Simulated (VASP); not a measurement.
In3Sb2As, 6 atoms in the cell. It takes space group Amm2 (No. 38, orthorhombic). Conventional cell: a = 5.367 Å, b = 6.511 Å, c = 10.682 Å, α = 90.00°, β = 90.00°, γ = 90.00°. Within 4.0 Å of In (site symmetry m) lie 4 In at 3.04 to 3.32 Å and 2 As at 3.13 Å and 2 Sb at 3.32 Å. Within 4.1 Å of In (site symmetry mm2) lie 4 In at 3.04 to 3.22 Å and 4 Sb at 3.26 Å and 2 As at 4.05 Å. Within 3.6 Å of Sb (site symmetry m) lie 2 As at 2.74 to 3.54 Å and 2 Sb at 3.23 to 3.28 Å and 4 In at 3.26 to 3.32 Å. Within 3.6 Å of As (site symmetry mm2) lie 4 Sb at 2.74 to 3.54 Å and 4 In at 3.13 Å. The cell was generated, and may not be a known phase.

* Program: VASP 6.6.1
* Task: single point
* Functional: PBE
* Potentials or basis: VASP PAW PBE potentials, release 64 (In_d, Sb, As)
* Cutoff: 520 eV
* k mesh: 6 × 6 × 6
* Occupations: gaussian, width 0.1 eV
* Spin: no spin polarisation
* Dipole correction: no
* Further INCAR settings: ALGO = Normal; EDIFF = 1e-07; NBANDS = 36

Potentials or basis: VASP PAW PBE potentials, release 64 (In_d, Sb, As).

The run is started by

```console
$ cat potpaw_PBE.64/In_d/POTCAR potpaw_PBE.64/Sb/POTCAR potpaw_PBE.64/As/POTCAR > POTCAR
$ mpirun -np 1 vasp_std > vasp.out
```

Hardware: 1 thread of Intel(R) Xeon(R) Platinum 8488C (Sapphire Rapids) (shared host).

Q: Estimate the wall time of this run.

A: It took 4 min on 1 thread of Intel(R) Xeon(R) Platinum 8488C (Sapphire Rapids), with other jobs on the host, peak memory 0.5 GiB. Counts: scf iterations 16, k points 52.
